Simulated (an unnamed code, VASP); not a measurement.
## One calculation of ZrH2, two programs

File INCAR:

```
SYSTEM = ZrH2
PREC     = Accurate       ! precision mode
ENCUT    = 520            ! plane-wave cutoff, eV
EDIFF    = 1E-7           ! SCF threshold, eV
ISMEAR   = 1              ! smearing method
SIGMA    = 0.1            ! smearing width, eV
LREAL    = .FALSE.        ! projectors in reciprocal space
LASPH    = .TRUE.         ! aspherical terms in the spheres
NELM     = 80             ! most SCF steps
ALGO     = Normal         ! electronic algorithm
ISIF     = 2              ! what is computed and relaxed
LWAVE    = .FALSE.        ! write WAVECAR
LCHARG   = .FALSE.        ! write CHGCAR
GGA      = PS             ! functional
NBANDS   = 14             ! bands
```

The input KPOINTS:

```
Automatic mesh
0
G
  7 7 7
  0 0 0
```

The input POSCAR:

```
ZrH2
1.0
   -0.0091000000      2.3863200000      2.4276100000
    2.3379500000      0.0316300000      2.3868800000
    2.3822100000      2.3898500000     -0.0126300000
Zr H
1 2
Direct
    0.0069155614      1.0011283200      0.9894811923
    0.7571800000      0.7451600000      0.7542700000
    0.2512000000      0.2591500000      0.2347700000
```

Input for the unnamed code:

```yaml
crystal:
  lattice:
    - [-0.0091, 2.38632, 2.42761]
    - [2.33795, 0.03163, 2.38688]
    - [2.38221, 2.38985, -0.01263]
  atoms:
    - { symbol: Zr, position: [0.006915561398141193, 1.0011283200048777, 0.9894811923186114] }
    - { symbol: H, position: [0.75718, 0.74516, 0.75427] }
    - { symbol: H, position: [0.2512, 0.25915, 0.23477] }
basis:
  ecutwfc: 540.0
  xc_grid: 2
kpoints:
  mp_grid:
    grid: [7, 7, 7]
hamiltonian:
  xc: pbesol
scf:
  convergence:
    dr2_threshold: 1.0e-09
  occupations:
    method: cold
    width: 0.1
output:
  forces: true
  stress: true
```

Alike in both runs: task single point; functional PBEsol; k mesh 7 × 7 × 7; no spin polarisation.

```csv
,VASP,unnamed code
version,VASP 6.6.1,unnamed code
potentials or method,"VASP PAW PBE potentials, release 64 (Zr_sv, H), cutoff 520 eV","plane waves, PAW"
occupations,"methfessel-paxton of order 1, width 0.1 eV","cold, width 0.1 eV"
valence electrons in the cell,14,14
```

```csv
,VASP,unnamed code,unnamed code less VASP
pressure (GPa),0.0,-0.1,-0.05
"traceless stress, the component that is largest in VASP (GPa)",2.00,1.96,-0.032
rms of the force components (eV/Å),0.148,0.147,-0.0011
```

VASP's potentials were made for PBE, not for PBEsol. Atom by atom the forces differ by 0.002 eV/Å (rms over components). The unnamed code's warnings: stress scf threshold loose.
